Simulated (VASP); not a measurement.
# BaTiO3 (R3m) in VASP: further runs

The runs below take BaTiO3 through relaxation of shape and atoms at fixed volume, single point, with r2SCAN.

Program: VASP 6.6.1. These are calculated values, not measurements. Logs are shortened: lines on timing, memory, paths and dates and some standing lists are left out, and cuts for length are marked.

## (1) The cell of the first run

The structure is trigonal, space group R3m (No. 160). The conventional cell has a = 5.786 Å, b = 5.786 Å, c = 7.145 Å, α = 90.00°, β = 90.00°, γ = 120.00°. Within 3.7 Å of Ba (site symmetry 3m) lie 12 O at 2.82 to 3.00 Å and 8 Ti at 3.46 to 3.68 Å. Within 2.5 Å of Ti (site symmetry 3m) lie 6 O at 1.88 to 2.24 Å. Within 2.5 Å of O (site symmetry m) lie 2 Ti at 1.88 to 2.24 Å.

## (2) Relaxation of shape and atoms at fixed volume, r2SCAN (13.81 Å³/atom)

Input file POSCAR:

```
BaTiO3
1.0
    2.8930018157      1.6702753770      2.3816857486
   -2.8930018157      1.6702753770      2.3816857486
    0.0000000000     -3.3405507541      2.3816857486
Ba Ti O
1 1 3
Direct
    0.0047927503      0.0047927503      0.0047927503
    0.5198683602      0.5198683602      0.5198683602
    0.4888862753      0.4888862753      0.9762663389
    0.4888862753      0.9762663389      0.4888862753
    0.9762663389      0.4888862753      0.4888862753
```

Input file INCAR.step1:

```
SYSTEM = BaTiO3
ALGO     = Normal         ! electronic algorithm
EDIFF    = 1E-4           ! SCF threshold, eV
ENCUT    = 600            ! plane-wave cutoff, eV
GGA      = PE             ! functional
ISMEAR   = 0              ! smearing method
LASPH    = .TRUE.         ! aspherical terms in the spheres
LCHARG   = .FALSE.        ! write CHGCAR
LREAL    = .FALSE.        ! projectors in reciprocal space
LWAVE    = .TRUE.         ! write WAVECAR
NELM     = 60             ! most SCF steps
PREC     = Accurate       ! precision mode
SIGMA    = 0.02           ! smearing width, eV
```

Input file INCAR.step2:

```
SYSTEM = BaTiO3
ALGO     = Normal         ! electronic algorithm
EDIFF    = 1E-6           ! SCF threshold, eV
EDIFFG   = -0.01          ! ionic threshold
ENCUT    = 600            ! plane-wave cutoff, eV
IBRION   = 2              ! ionic algorithm
ISIF     = 4              ! what is computed and relaxed
ISMEAR   = 0              ! smearing method
ISTART   = 1            
LASPH    = .TRUE.         ! aspherical terms in the spheres
LCHARG   = .FALSE.        ! write CHGCAR
LMIXTAU  = .TRUE.       
LREAL    = .FALSE.        ! projectors in reciprocal space
LWAVE    = .FALSE.        ! write WAVECAR
METAGGA  = R2SCAN         ! meta-GGA
NELM     = 60             ! most SCF steps
NSW      = 50             ! ionic steps
PREC     = Accurate       ! precision mode
SIGMA    = 0.02           ! smearing width, eV
```

Input file KPOINTS:

```
k-points
0
G
  6 6 6
  0 0 0
```

Potentials or basis: VASP PAW PBE potentials, release 64 (Ba_sv, Ti_sv, O).

Started as:

```console
> cat potpaw_PBE.64/Ba_sv/POTCAR potpaw_PBE.64/Ti_sv/POTCAR potpaw_PBE.64/O/POTCAR > POTCAR
> cp INCAR.step1 INCAR
> mpirun -np 1 vasp_std > vasp.out
> cp INCAR.step2 INCAR
> mpirun -np 1 vasp_std > vasp.out
```

OUTCAR:

```text
SYSTEM = BaTiO3
   EDIFF = 1E-6
   EDIFFG = -0.01
   ENCUT = 600
   IBRION = 2
   ISIF = 4
   ISMEAR = 0
   ISTART = 1
   LASPH = .TRUE.
   LREAL = .FALSE.
   METAGGA = R2SCAN
   NELM = 60
   NSW = 50
   PREC = Accurate

 ion  position               nearest neighbor table
   1  0.005  0.005  0.005-   3 2.82   4 2.82   5 2.82   5 2.90   4 2.90   4 2.90   5 2.90   3 2.90
                             3 2.90   3 3.00   4 3.00   5 3.00   2 3.46   2 3.51   2 3.51   2 3.51
   2  0.520  0.520  0.520-   3 1.88   4 1.88   5 1.88   4 2.24   5 2.24   3 2.24   1 3.46   1 3.51
                             1 3.51   1 3.51   1 3.58   1 3.58   1 3.58   1 3.68
   3  0.489  0.489  0.976-   2 1.88   2 2.24   1 2.82   1 2.90   1 2.90   1 3.00
   4  0.489  0.976  0.489-   2 1.88   2 2.24   1 2.82   1 2.90   1 2.90   1 3.00
   5  0.976  0.489  0.489-   2 1.88   2 2.24   1 2.82   1 2.90   1 2.90   1 3.00

  LATTYP: Found a trigonal (rhomboedric) cell.
 ALAT       =     4.1026462613
 COS(alpha) =     0.0055126517

  Lattice vectors:

 A1 = (   2.8930018157,   1.6702753770,   2.3816857486)
 A2 = (  -2.8930018157,   1.6702753770,   2.3816857486)
 A3 = (   0.0000000000,  -3.3405507541,   2.3816857486)

Analysis of symmetry for initial positions (statically):
=====================================================================
 Subroutine PRICEL returns:
 Original cell was already a primitive cell.

 Routine SETGRP: Setting up the symmetry group for a
 trigonal (rhombohedral) supercell.

 Subroutine GETGRP returns: Found  6 space group operations
 (whereof  6 operations were pure point group operations)
 out of a pool of 12 trial point group operations.

The static configuration has the point symmetry C_3v.

Analysis of symmetry for dynamics (positions and initial velocities):
=====================================================================
 Subroutine PRICEL returns:
 Original cell was already a primitive cell.

 Routine SETGRP: Setting up the symmetry group for a
 trigonal (rhombohedral) supercell.

 Subroutine GETGRP returns: Found  6 space group operations
 (whereof  6 operations were pure point group operations)
 out of a pool of 12 trial point group operations.

The dynamic configuration has the point symmetry C_3v.

 Subroutine INISYM returns: Found  6 space group operations
 (whereof  6 operations are pure point group operations),
 and found     1 'primitive' translations

----------------------------------------------------------------------------------------
[... 109 lines left out ...]
   PSTRESS=    0.0 pullay stress
   NELECT =      40.0000    total number of electrons
   NUPDOWN=      -1.0000    fix difference up-down
   EMIN   =  10.00;   EMAX   =-10.00  energy-range for DOS
   EFERMI =   0.00;   METHOD = LEGACY
   ISMEAR =     0;   SIGMA  =   0.02  broadening in eV -4-tet -1-fermi 0-gaus
   EFERMI_NEDOS =   21; number of points for ismear=-14 and -15
   IALGO  =     38    algorithm
   IMIX   =      4    mixing-type and parameters
     AMIX     =   0.40;   BMIX     =  1.00
     AMIX_MAG =   1.60;   BMIX_MAG =  1.00
  volume/ion in A,a.u.               =      13.81        93.20
  Fermi-wavevector in a.u.,A,eV,Ry     =   1.364700  2.578910 25.339589  1.862407
  Thomas-Fermi vector in A             =   2.490993
   LORBIT       =      0    0 simple, 1 ext, 2 COOP (PROOUT), +10 PAW based schemes
   METAGGA = R2SCAN    functional components
   LHFCALC =     F    Hartree Fock is set to
   AEXX    =    0.0000 exact exchange contribution
   IVDW    =     0    specifies the selected vdW correction
   LEPSILON=     F    determine dielectric tensor
   LRPA    =     F    only Hartree local field effects (RPA)
 conjugate gradient relaxation of ions
 non-spin polarized calculation
 Gauss-broadening in eV      SIGMA  =   0.02
  energy-cutoff  :      600.00
  volume of cell :       69.05
 maximum number of plane-waves:      2320
 NGX is ok and might be reduce to    36

--------------------------------------- Ionic step        1  -------------------------------------------

 number of electron      39.9999995 magnetization

 Free energy of the ion-electron system (eV)
  ---------------------------------------------------
  ext. energy  EPLUGINS =         0.00000000
  ---------------------------------------------------
  free energy    TOTEN  =       -74.23160836 eV

  energy without entropy =      -74.23160836  energy(sigma->0) =      -74.23160836

------------------------ aborting loop because EDIFF is reached ----------------------------------------

  FORCE on cell =-STRESS in cart. coord.  units (eV):
  Direction    XX          YY          ZZ          XY          YZ          ZX
  --------------------------------------------------------------------------------------
  -------------------------------------------------------------------------------------
  Total       -2.5521619     -2.5521619     -2.4318829      0.0000000      0.0000000      0.0000000
  in kB      -59.2169867    -59.2169867    -56.4261928      0.0000000      0.0000000      0.0000000
  external PRESSURE =     -58.2867221 kB  Pullay stress =       0.0000000 kB
[... 221 lines left out ...]
--------------------------------------- Ionic step        7  -------------------------------------------

 number of electron      39.9999991 magnetization

 Free energy of the ion-electron system (eV)
  ---------------------------------------------------
  ext. energy  EPLUGINS =         0.00000000
  ---------------------------------------------------
  free energy    TOTEN  =       -74.23489382 eV

  energy without entropy =      -74.23489382  energy(sigma->0) =      -74.23489382

 E-fermi :   3.0099     XC(G=0): -11.4641

 val. band max:        2.8745850007   @ k =   0.5000   0.5000   0.5000
 cond. band min:       5.9443734810   @ k =   0.1667   0.0000   0.0000
 fundamental gap:      3.0697884803
 Fermi energy:         3.0099126542

 k-point     1 :       0.0000    0.0000    0.0000
  band No.  band energies     occupation
      1     -55.6427      2.00000
      2     -30.8462      2.00000
      3     -30.8402      2.00000
      4     -30.8402      2.00000
      5     -22.7722      2.00000
      6     -14.7140      2.00000
[... 637 lines left out ...]
     23       7.2891      0.00000
     24       8.7691      0.00000

 [... further k-points ...]

------------------------ aborting loop because EDIFF is reached ----------------------------------------

  FORCE on cell =-STRESS in cart. coord.  units (eV):
  Direction    XX          YY          ZZ          XY          YZ          ZX
  --------------------------------------------------------------------------------------
  -------------------------------------------------------------------------------------
  Total       -2.1104943     -2.1104943     -2.0910705      0.0000000      0.0000000     -0.0000000
  in kB      -48.9691168    -48.9691168    -48.5184321      0.0000000      0.0000000     -0.0000000
  external PRESSURE =     -48.8188885 kB  Pullay stress =       0.0000000 kB
[... 20 lines left out ...]
  FREE ENERGIE OF THE ION-ELECTRON SYSTEM (eV)
  ---------------------------------------------------
  free  energy   TOTEN  =       -74.2348938228 eV

  energy  without entropy=      -74.2348938228  energy(sigma->0) =      -74.23489382

 reached required accuracy - stopping structural energy minimisation
```

OUTCAR.step1:

```text
SYSTEM = BaTiO3
   EDIFF = 1E-4
   ENCUT = 600
   GGA = PE
   ISMEAR = 0
[... 884 lines left out ...]
      0.00000     -0.00000      3.71449         0.000000     -0.000000      0.214054
      0.00000     -1.62812      4.65391         0.000000      0.092223     -0.073613
     -1.40999      0.81406      4.65391         0.079868     -0.046112     -0.073613
      1.40999      0.81406      4.65391        -0.079868     -0.046112     -0.073613
 -----------------------------------------------------------------------------------
    total drift:                                0.000000      0.000002     -0.001518

  FREE ENERGIE OF THE ION-ELECTRON SYSTEM (eV)
  ---------------------------------------------------
  free  energy   TOTEN  =       -40.0577064544 eV

  energy  without entropy=      -40.0577064544  energy(sigma->0) =      -40.05770645
```

It took 8.8 min on 1 thread of Intel Xeon Platinum 8488C (Sapphire Rapids), shared host; peak memory 0.26 GiB.

What came out:

| Item | Value |
| --- | --- |
| Free energy | -74.2349 eV |
| Energy gained by relaxing | 0.7 meV/atom |
| Ionic steps | 7 |
| Pressure after relaxing | -4.9 GPa |
| Largest force after relaxing | 0.007 eV/Å |
| Band gap on the k mesh | 3.07 eV (least direct gap 3.67 eV) |

Forces on the atoms (eV/Å):
```
Ba   0.000  0.000  0.007
Ti   0.000  0.000 -0.003
O    0.000  0.002 -0.001
O    0.002 -0.001 -0.001
O   -0.002 -0.001 -0.001
```

The path:
| step | energy change (eV) | largest force (eV/Å) | pressure (GPa) | volume (Å³) |
| --- | --- | --- | --- | --- |
| 1 | 0.0000 | 0.1878 | -5.83 | 69.05 |
| 2 | -0.0032 | 0.0320 | -5.02 | 69.05 |
| 3 | -0.0032 | 0.0186 | -4.95 | 69.05 |
| 4 | -0.0032 | 0.0185 | -4.91 | 69.05 |
| 5 | -0.0033 | 0.0156 | -4.90 | 69.05 |
| 6 | -0.0033 | 0.0130 | -4.88 | 69.05 |
| 7 | -0.0033 | 0.0068 | -4.88 | 69.05 |

Final structure:
```yaml
crystal:
  lattice:
    - [2.89193, 1.66966, 2.38345]
    - [-2.89193, 1.66966, 2.38345]
    - [0.00000, -3.33931, 2.38345]
  atoms:
    - { symbol: Ba, position: [0.00516, 0.00516, 0.00516] }
    - { symbol: Ti, position: [0.52146, 0.52146, 0.52146] }
    - { symbol: O, position: [0.48895, 0.48895, 0.97419] }
    - { symbol: O, position: [0.48895, 0.97419, 0.48895] }
    - { symbol: O, position: [0.97419, 0.48895, 0.48895] }
```

Caveat: the PAW data sets were made with another functional, which shifts forces and pressure a little; spin-orbit coupling is left out, which moves the levels of the heavy elements.

## (3) Single point, r2SCAN (13.42 Å³/atom)

This run uses another cell than the first one, of 13.42 Å³/atom.

Input file POSCAR:

```
BaTiO3
1.0
    2.8654476812      1.6543669901      2.3590017692
   -2.8654476812      1.6543669901      2.3590017692
    0.0000000000     -3.3087339802      2.3590017692
Ba Ti O
1 1 3
Direct
    0.0047927228      0.0047927228      0.0047927228
    0.5198683629      0.5198683629      0.5198683629
    0.4888862832      0.4888862832      0.9762663478
    0.4888862832      0.9762663478      0.4888862832
    0.9762663478      0.4888862832      0.4888862832
```

Input file INCAR.step1:

```
ALGO = Normal
EDIFF = 1E-5
ENCUT = 1480
GGA = PE
GGA_COMPAT = F
ISMEAR = 0
LASPH = T
LCHARG = F
LREAL = F
LWAVE = T
NBANDS = 28
NELM = 120
PREC = Accurate
SIGMA = 0.02
```

Input file INCAR.step2:

```
ALGO = Normal
EDIFF = 1E-6
ENCUT = 1480
GGA_COMPAT = F
ISIF = 2
ISMEAR = 0
ISTART = 1
LASPH = T
LCHARG = F
LMIXTAU = T
LREAL = F
LWAVE = F
METAGGA = R2SCAN
NBANDS = 28
NELM = 120
PREC = Accurate
SIGMA = 0.02
```

Input file KPOINTS:

```
k-points
0
Gamma
  6 6 6
```

Potentials or basis: VASP PAW PBE potentials, release 64 (Ba_sv, Ti_sv, O_h).

Started as:

```console
> cat potpaw_PBE.64/Ba_sv/POTCAR potpaw_PBE.64/Ti_sv/POTCAR potpaw_PBE.64/O_h/POTCAR > POTCAR
> cp INCAR.step1 INCAR
> mpirun -np 1 vasp_std > vasp.out
> cp INCAR.step2 INCAR
> mpirun -np 1 vasp_std > vasp.out
```

It took 17 min on 1 thread of Intel Xeon Platinum 8488C (Sapphire Rapids), shared host; peak memory 0.6 GiB.

Results (log left out):

| Item | Value |
| --- | --- |
| Free energy | -74.3123 eV |
| Pressure | -1.5 GPa |
| Largest force | 0.149 eV/Å |
| Band gap on the k mesh | 3.04 eV (least direct gap 3.61 eV) |

Forces in eV/Å, atoms in the order of the input:
```
Ba   0.000  0.000 -0.039
Ti   0.000  0.000 -0.149
O    0.000 -0.066  0.063
O   -0.057  0.033  0.063
O    0.057  0.033  0.063
```

Stress tensor (GPa, compression positive):
```
-1.44  0.00  0.00
 0.00 -1.44  0.00
 0.00  0.00 -1.55
```

Levels at points of the mesh, in eV from the valence-band top:
| k point | band 18 | band 19 | band 20 | band 21 | band 22 | band 23 |
| --- | --- | --- | --- | --- | --- | --- |
| (0.00, 0.00, 0.00) | -0.70 | -0.57 | -0.57 | 3.04 | 3.04 | 3.21 |
| (0.50, 0.00, 0.00) | -1.50 | -1.07 | -0.92 | 3.19 | 4.15 | 4.30 |
| (0.50, 0.50, 0.00) | -0.93 | -0.85 | -0.09 | 4.24 | 4.26 | 4.57 |
| (0.50, 0.50, 0.50) | -0.03 | -0.03 | 0.00 | 4.58 | 4.82 | 4.82 |

Caveat: the PAW data sets were made with another functional, which shifts forces and pressure a little; spin-orbit coupling is left out, which moves the levels of the heavy elements.
